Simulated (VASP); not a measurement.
InGaN2: G0W0 quasiparticle levels with r2SCAN

Crystal: InGaN2.

```
CELL_PARAMETERS angstrom
3.35939 0.00000 0.00000
-1.67969 2.90931 0.00000
0.00000 0.00000 5.50480
ATOMIC_POSITIONS crystal
Ga 0.33333 0.66667 0.00242
In 0.66667 0.33333 0.50027
N 0.33333 0.66667 0.35170
N 0.66667 0.33333 0.89561
```

| Property | Result |
| --- | --- |
| Program | VASP 6.6.1 |
| Task | G0W0 quasiparticle levels |
| Functional | r2SCAN |
| Potentials or basis | VASP PAW PBE potentials, release 64 (Ga_d_GW, In_d_GW, N_GW) |
| Cutoff | 500 eV |
| k mesh | 6 × 6 × 2 |
| Occupations | gaussian, width 0.01 eV |
| Spin | no spin polarisation |
| Dipole correction | no |
| GW scheme | G0W0 |
| GW iterations | 1 |
| Cutoff of the response function | 140 |
| Frequency points | 96 |
| Empty bands | 202 |
| Further INCAR settings | ALGO = EVGW0; EDIFF = 1e-08; NBANDS = 220 |

- Quasiparticle gap: 1.17 eV
- Least direct quasiparticle gap: 1.17 eV
- Band gap of the starting levels on the mesh: 0.68 eV
- Least direct gap of the starting levels on the mesh: 0.68 eV

Wall time 28 min on 1 thread of Intel(R) Xeon(R) Platinum 8488C (Sapphire Rapids), with other jobs on the host, peak memory 0.82 GiB.

Caveat: the k points lie up to 0.57 Å⁻¹ apart; bands, screening cutoff and mesh are small and nothing is extrapolated, so the quasiparticle values aren't converged; spin-orbit coupling is left out, which moves the levels of the heavy elements.
